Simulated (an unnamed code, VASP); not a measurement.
One calculation of BN, two programs

File INCAR:

```
SYSTEM = BN
ALGO = Normal
EDIFF = 1E-6
ENCUT = 520
ISIF = 2
ISMEAR = 0
LASPH = .TRUE.
LCHARG = .FALSE.
LREAL = .FALSE.
LWAVE = .FALSE.
NBANDS = 16
NELM = 60
PREC = Accurate
SIGMA = 0.05
```

The input KPOINTS:

```
k-points
0
G
  12 12 4
  0 0 0
```

File POSCAR:

```
BN
1.0
    2.4875935385      0.0000000000      0.0000000000
   -1.2437967692      2.1543191986      0.0000000000
    0.0000000000      0.0000000000      6.1876401676
B N
2 2
Direct
    0.3333333333      0.6666666667      0.2500000000
    0.6666666667      0.3333333333      0.7500000000
    0.3333333333      0.6666666667      0.7500000000
    0.6666666667      0.3333333333      0.2500000000
```

Input for the unnamed code:

```yaml
crystal:
  lattice:
    - [2.4875935385, 0.0, 0.0]
    - [-1.2437967692, 2.1543191986, 0.0]
    - [0.0, 0.0, 6.1876401676]
  atoms:
    - { symbol: B, position: [0.3333333333, 0.6666666667, 0.25] }
    - { symbol: B, position: [0.6666666667, 0.3333333333, 0.75] }
    - { symbol: "N", position: [0.3333333333, 0.6666666667, 0.75] }
    - { symbol: "N", position: [0.6666666667, 0.3333333333, 0.25] }
basis:
  ecutwfc: 520.0
kpoints:
  mp_grid: { grid: [12, 12, 4] }
hamiltonian:
  xc: lda
  pseudopotentials: { kind: paw, paw: { folder: soft_1 } }
scf:
  occupations: { method: gaussian, width: 0.05 }
output:
  forces: true
  stress: true
  eigenvalues: true
```

Alike in both runs: task single point; functional LDA; k mesh 12 × 12 × 4; occupations gaussian, width 0.05 eV; no spin polarisation.

|  | VASP | unnamed code |
| --- | --- | --- |
| version | VASP 6.6.1 | unnamed code |
| potentials or method | VASP PAW LDA potentials, release 64 (B, N), cutoff 520 eV | scalar-relativistic, plane waves, PAW |
| valence electrons in the cell | 16 | 16 |

The unnamed code gave:

* gap on the k mesh at the Fermi level (eV): 3.96
* least direct gap on the mesh (eV): 4.31
* pressure (GPa): 1.0
* traceless stress, the component that is largest in VASP (GPa): 0.86

Problem. Which values does VASP return?

Solution. gap on the k mesh at the Fermi level (eV): 3.95; least direct gap on the mesh (eV): 4.30; pressure (GPa): 1.6; traceless stress, the component that is largest in VASP (GPa): 0.02.

LDA's correlation is that of Perdew and Zunger in VASP and of Perdew and Wang (1992) in the unnamed code.

Run times:

|  | unnamed code | VASP |
| --- | --- | --- |
| wall time | 1.1 s | not given |
| run on | 1 thread | 1 core |
| processor | Intel Xeon 6975P-C (Granite Rapids) | AMD EPYC 7R13 |
| launch command | `dft run input.yaml --threads 1 --pin off --max-ram 2048MiB --backend cpu --events-out ev --progress --plain --runs-dir out` | `mpirun -np 1 vasp_std > vasp.out` |

Each time is that of a single run on a host shared with other jobs, which can slow it. A time includes anything else that the run computed. The unnamed code was a development build.
